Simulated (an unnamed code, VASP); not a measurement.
## One calculation of Re3Te, two programs

```
Re Te
1.0
     4.03461    0.00000    0.00000
     0.00000    4.03461    0.00000
     0.00000    0.00000    4.03461
Re Te
3 1
Cartesian
  2.0173 2.0173 0.0000
  2.0173 0.0000 2.0173
  0.0000 2.0173 2.0173
  0.0000 0.0000 0.0000
```

Alike in both runs: task single point; functional PBE; k mesh 4 × 4 × 4; occupations gaussian, width 0.1 eV; collinear spin.

|  | VASP | unnamed code |
| --- | --- | --- |
| version | VASP 6.6.1 | unnamed code |
| potentials or method | VASP PAW PBE potentials, release 64 (Re, Te) | scalar-relativistic, plane waves, PAW |
| plane-wave cutoff (eV) | 520 | 420 |
| valence electrons in the cell | 27 | 61 |

```csv
,VASP,unnamed code,unnamed code less VASP
gap on the k mesh at the Fermi level (eV),none,none,-
pressure (GPa),0.1,0.0,-0.09
net moment per atom (μB),0.00,0.00,0.000
```

A gap of «none» marks a metal or a gap that the smearing closes. VASP's potentials hold 27 valence electrons a cell and the unnamed code's 61, so a difference there can come from the potentials and not from the codes. The unnamed code's warnings: seeded moment not kept.

The k mesh is coarse, so the values compare programs but aren't converged. Neither program's run includes spin-orbit coupling.

Time and hardware:

- unnamed code: 4.3 s of wall time on 1 thread of an Intel Xeon 6975P-C (Granite Rapids), started by `dft run input.yaml --threads 1 --pin off --max-ram 2048MiB --backend cpu --events-out ev --progress --plain --runs-dir out`.

Each time is that of a single run on a shared host, so it is rough. A time includes anything else that the run computed. The unnamed code was a development build.
